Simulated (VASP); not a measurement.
# BCl2 in VASP: single point with PBE+D3(BJ)

Aim: the single point of BCl2 with PBE+D3(BJ).

All numbers are computed with VASP 6.6.1; they aren't measurements. Logs are shortened: lines on timing, memory, paths and dates and some standing lists are left out, and cuts for length are marked.

### 1 The cell of the first run

The cell holds a molecule in a box, 3 atoms: a = 15.000 Å, b = 15.500 Å, c = 16.000 Å, α = 90.00°, β = 90.00°, γ = 90.00°.

### 2 Single point, PBE+D3(BJ), collinear spin

INCAR

```
SYSTEM = BCl2
PREC = Accurate
ENCUT = 520
EDIFF = 1E-7
ISMEAR = 0
SIGMA = 0.005
LREAL = .FALSE.
LASPH = .TRUE.
NELM = 150
ALGO = Normal
ISIF = 2
LWAVE = .FALSE.
LCHARG = .TRUE.
ISPIN = 2
MAGMOM = 1 0 0
LORBIT = 11
GGA = PE
IVDW = 12
LELF = .TRUE.
LVHAR = .TRUE.
ISYM = 0
NBANDS = 20
```

KPOINTS

```
Automatic mesh
0
G
  1 1 1
  0 0 0
```

POSCAR

```
BCl2
1.0
   15.0000000000      0.0000000000      0.0000000000
    0.0000000000     15.5000000000      0.0000000000
    0.0000000000      0.0000000000     16.0000000000
B Cl
1 2
Direct
    0.4995232011      0.4994595530      0.4671059580
    0.6026543309      0.5013666715      0.5151255068
    0.3978224680      0.4991737756      0.5177685352
```

Potentials or basis: VASP PAW PBE potentials, release 64 (B, Cl).

Launch:

```bash
$ cat potpaw_PBE.64/B/POTCAR potpaw_PBE.64/Cl/POTCAR > POTCAR
$ mpirun -np 1 vasp_gam > vasp.out
```

OUTCAR:

```text
SYSTEM = BCl2
   PREC = Accurate
   ENCUT = 520
   EDIFF = 1E-7
   ISMEAR = 0
   LREAL = .FALSE.
   LASPH = .TRUE.
   NELM = 150
   ISIF = 2
   ISPIN = 2
   LORBIT = 11
   GGA = PE
   IVDW = 12
   ISYM = 0
 IVDW          = 12

 ion  position               nearest neighbor table
   1  0.500  0.499  0.467-   3 1.73   2 1.73
   2  0.603  0.501  0.515-   1 1.73
   3  0.398  0.499  0.518-   1 1.73

IMPORTANT INFORMATION: All symmetrisations will be switched off!
NOSYMM: (Re-)initialisation of all symmetry stuff for point group C_1.

----------------------------------------------------------------------------------------

                                     Primitive cell

  volume of cell :    3720.0000

  direct lattice vectors                    reciprocal lattice vectors
    15.000000000  0.000000000  0.000000000     0.066666667  0.000000000  0.000000000
     0.000000000 15.500000000  0.000000000     0.000000000  0.064516129  0.000000000
     0.000000000  0.000000000 16.000000000     0.000000000  0.000000000  0.062500000

  length of vectors
    15.000000000 15.500000000 16.000000000     0.066666667  0.064516129  0.062500000

  position of ions in fractional coordinates (direct lattice)
     0.499523201  0.499459553  0.467105958
     0.602654331  0.501366672  0.515125507
     0.397822468  0.499173776  0.517768535

  ion indices of the primitive-cell ions
   primitive index   ion index
                 1           1
                 2           2
                 3           3

----------------------------------------------------------------------------------------

 KPOINTS: Automatic mesh

Automatic generation of k-mesh.
 Grid dimensions read from file:
 generate k-points for:    1    1    1

 Generating k-lattice:

  Cartesian coordinates                     Fractional coordinates (reciprocal lattice)
     0.066666667  0.000000000  0.000000000     1.000000000  0.000000000  0.000000000
     0.000000000  0.064516129  0.000000000     0.000000000  1.000000000  0.000000000
     0.000000000  0.000000000  0.062500000     0.000000000  0.000000000  1.000000000

  Length of vectors
     0.066666667  0.064516129  0.062500000

  Shift w.r.t. Gamma in fractional coordinates (k-lattice)
     0.000000000  0.000000000  0.000000000

 Subroutine IBZKPT returns following result:
 ===========================================

[... 44 lines left out ...]
  volume/ion in A,a.u.               =    1240.00      8367.93
  Fermi-wavevector in a.u.,A,eV,Ry     =   0.271671  0.513384  1.004181  0.073805
  Thomas-Fermi vector in A             =   1.111413
   LORBIT       =     11    0 simple, 1 ext, 2 COOP (PROOUT), +10 PAW based schemes
   GGA     = PE    functional components
   LHFCALC =     F    Hartree Fock is set to
   AEXX    =    0.0000 exact exchange contribution
   IVDW    =    12    specifies the selected vdW correction
   LEPSILON=     F    determine dielectric tensor
   LRPA    =     F    only Hartree local field effects (RPA)
 spin polarized calculation
 Gauss-broadening in eV      SIGMA  =   0.01
  energy-cutoff  :      520.00
  volume of cell :     3720.00
 maximum number of plane-waves:     50071
 NGX is ok and might be reduce to   112
   NGX = 55   NGY = 57   NGZ = 59

 number of electron      17.0000000 magnetization       1.0000000

 Free energy of the ion-electron system (eV)
  ---------------------------------------------------
  ext. energy  EPLUGINS =         0.00000000
  ---------------------------------------------------
  free energy    TOTEN  =       -10.59666260 eV

  energy without entropy =      -10.59666260  energy(sigma->0) =      -10.59666260

 E-fermi :  -5.0223     XC(G=0):  -0.3354

 val. band max:       -5.0630404084   @ k =   0.0000   0.0000   0.0000
 cond. band min:      -2.8942679229   @ k =   0.0000   0.0000   0.0000
 fundamental gap:      2.1687724856
 Fermi energy:        -5.0222912072

 spin component 1

 k-point     1 :       0.0000    0.0000    0.0000
  band No.  band energies     occupation
      1     -22.0563      1.00000
      2     -21.3181      1.00000
      3     -12.8513      1.00000
      4     -11.0296      1.00000
      5      -9.6426      1.00000
      6      -9.6260      1.00000
[... 12 lines left out ...]
     19       0.9625      0.00000
     20       1.0087      0.00000
 Fermi energy:        -5.0222912072

 spin component 2

 k-point     1 :       0.0000    0.0000    0.0000
  band No.  band energies     occupation
      1     -21.9436      1.00000
      2     -21.2243      1.00000
      3     -12.5750      1.00000
      4     -10.8464      1.00000
      5      -9.5330      1.00000
      6      -9.2379      1.00000
[... 12 lines left out ...]
     19       1.0305      0.00000
     20       1.1009      0.00000

------------------------ aborting loop because EDIFF is reached ----------------------------------------

 Edisp (eV)   -0.06663

 E8    (eV) :    -0.0261

  FORCE on cell =-STRESS in cart. coord.  units (eV):
  Direction    XX          YY          ZZ          XY          YZ          ZX
  --------------------------------------------------------------------------------------
  -------------------------------------------------------------------------------------
  Total      -0.23660    -0.02846    -0.08181    -0.00232    -0.00086     0.00208
  in kB      -0.10190    -0.01226    -0.03524    -0.00100    -0.00037     0.00090
  external pressure =       -0.05 kB  Pullay stress =        0.00 kB

 VOLUME and BASIS-vectors are now :
 -----------------------------------------------------------------------------
  energy-cutoff  :      520.00
  volume of cell :     3720.00
      direct lattice vectors                 reciprocal lattice vectors
    15.000000000  0.000000000  0.000000000     0.066666667  0.000000000  0.000000000
     0.000000000 15.500000000  0.000000000     0.000000000  0.064516129  0.000000000
     0.000000000  0.000000000 16.000000000     0.000000000  0.000000000  0.062500000

 POSITION                                       TOTAL-FORCE (eV/Angst)
 -----------------------------------------------------------------------------------
      7.49285      7.74162      7.47370         0.000895      0.001060      0.064297
      9.03981      7.77118      8.24201        -0.068631     -0.001274     -0.031310
      5.96734      7.73719      8.28430         0.067736      0.000213     -0.032986
 -----------------------------------------------------------------------------------
    total drift:                                0.000087     -0.000004      0.000069

  FREE ENERGIE OF THE ION-ELECTRON SYSTEM (eV)
  ---------------------------------------------------
  free  energy   TOTEN  =       -10.6632900389 eV

  energy  without entropy=      -10.6632900389  energy(sigma->0) =      -10.66329004

 total charge

# of ion       s       p       d       tot
------------------------------------------
    1        0.706   1.018   0.000   1.725
    2        1.605   3.542   0.000   5.148
    3        1.605   3.542   0.000   5.148
--------------------------------------------------
tot          3.917   8.103   0.000  12.020

 magnetization (x)

# of ion       s       p       d       tot
------------------------------------------
    1        0.137   0.259   0.000   0.396
    2        0.006   0.052   0.000   0.058
    3        0.006   0.052   0.000   0.058
--------------------------------------------------
tot          0.148   0.364   0.000   0.512
```

OSZICAR:

```text
N       E                     dE             d eps       ncg     rms          rms(c)
DAV:   1     0.134543743738E+03    0.13454E+03   -0.32015E+03   104   0.398E+02
DAV:   2     0.344671291120E+02   -0.10008E+03   -0.94118E+02   136   0.786E+01
[... 23 lines left out ...]
DAV:  26    -0.105966613842E+02   -0.12761E-05    0.26285E-08    88   0.336E-04    0.527E-05
DAV:  27    -0.105966620246E+02   -0.64041E-06    0.33076E-08    88   0.255E-04    0.576E-05
DAV:  28    -0.105966622427E+02   -0.21805E-06    0.39531E-08    88   0.161E-04    0.256E-05
DAV:  29    -0.105966623996E+02   -0.15693E-06    0.41658E-08    96   0.995E-05    0.173E-05
DAV:  30    -0.105966625303E+02   -0.13066E-06    0.41481E-08    80   0.921E-05    0.876E-06
DAV:  31    -0.105966625971E+02   -0.66798E-07    0.42567E-08    84   0.629E-05
   1 F= -.10663290E+02 E0= -.10663290E+02  d E =-.201173E-31  mag=     1.0000
```

It took 20 min on 1 thread of AMD EPYC 7R43 (Zen 3), shared host; peak memory 3.5 GiB.

Results:

```yaml
Free_energy: -10.6633 eV
Largest_force: 0.075 eV/Å
Gap_between_the_frontier_levels: 2.17 eV
Net_moment: 1.00 μB per cell
Site_moments: B +0.40; Cl +0.06 μB
Valence_electrons_inside_the_program's_atomic_spheres: B 1.73; Cl 5.15
Dispersion_energy_per_atom: -0.022 eV
```

Forces in eV/Å, atoms in the order of the input:
```
B    0.001  0.001  0.064
Cl  -0.069 -0.001 -0.031
Cl   0.068  0.000 -0.033
```

Levels at points of the mesh, in eV from the valence-band top:
Spin up:
| k point | band 5 | band 6 | band 7 | band 8 | band 9 | band 10 | band 11 | band 12 | band 13 | band 14 |
| --- | --- | --- | --- | --- | --- | --- | --- | --- | --- | --- |
| (0.00, 0.00, 0.00) | -4.58 | -4.56 | -3.45 | -3.12 | 0.00 | 2.17 | 4.68 | 5.28 | 5.28 | 5.42 |
Spin down:
| k point | band 5 | band 6 | band 7 | band 8 | band 9 | band 10 | band 11 | band 12 |
| --- | --- | --- | --- | --- | --- | --- | --- | --- |
| (0.00, 0.00, 0.00) | -4.47 | -4.17 | -3.43 | -3.02 | 2.18 | 2.89 | 4.85 | 5.39 |
